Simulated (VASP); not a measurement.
A run of VASP 6.6.1 is set up as follows.

Contents of INCAR:

```
SYSTEM = CuAu
ALGO = Normal ; EDIFF = 1E-6
ENCUT = 600 ; GGA = PS
GGA_COMPAT = .FALSE. ; ISIF = 2
ISMEAR = 0 ; ISYM = 0
IVDW = 13 ; LASPH = .TRUE.
LCHARG = .TRUE. ; LELF = .TRUE.
LREAL = .FALSE. ; LVHAR = .TRUE.
LWAVE = .FALSE. ; NBANDS = 18
NELM = 120 ; PREC = Accurate
SIGMA = 0.05
```

File KPOINTS:

```
k-points
0
G
  8 8 6
  0 0 0
```

File POSCAR:

```
CuAu
1.0
    2.8107490000      0.0000000000      0.0000000000
    0.0000000000      2.8107490000      0.0000000000
    0.0000000000      0.0000000000      3.6850000000
Cu Au
1 1
Direct
    0.5000000000      0.5000000000      0.5000000000
    0.0000000000      0.0000000000      0.0000000000
```

Potentials or basis: VASP PAW PBE potentials, release 64 (Cu, Au).

Run with:

```sh
$ cat potpaw_PBE.64/Cu/POTCAR potpaw_PBE.64/Au/POTCAR > POTCAR
$ mpirun -np 1 vasp_std > vasp.out
```

(1) Estimate the dispersion energy per atom.

(2) Predict the band gap on the k mesh.

(3) Estimate the pressure.

## Answers

(1) -0.345 eV.

(2) zero (bands 11 and 12 overlap by 7.30 eV).

(3) -6.5 GPa.

Caveat: the cell stands under tension; the PAW data sets were made with another functional, which shifts forces and pressure a little; spin-orbit coupling is left out, which moves the levels of the heavy elements.

Cost: the PBEsol+D4 single point behind this (2 atoms in its input) took 52 s of wall time on one MPI rank of Intel Xeon (Emerald Rapids). The host was shared, so the time is rough.
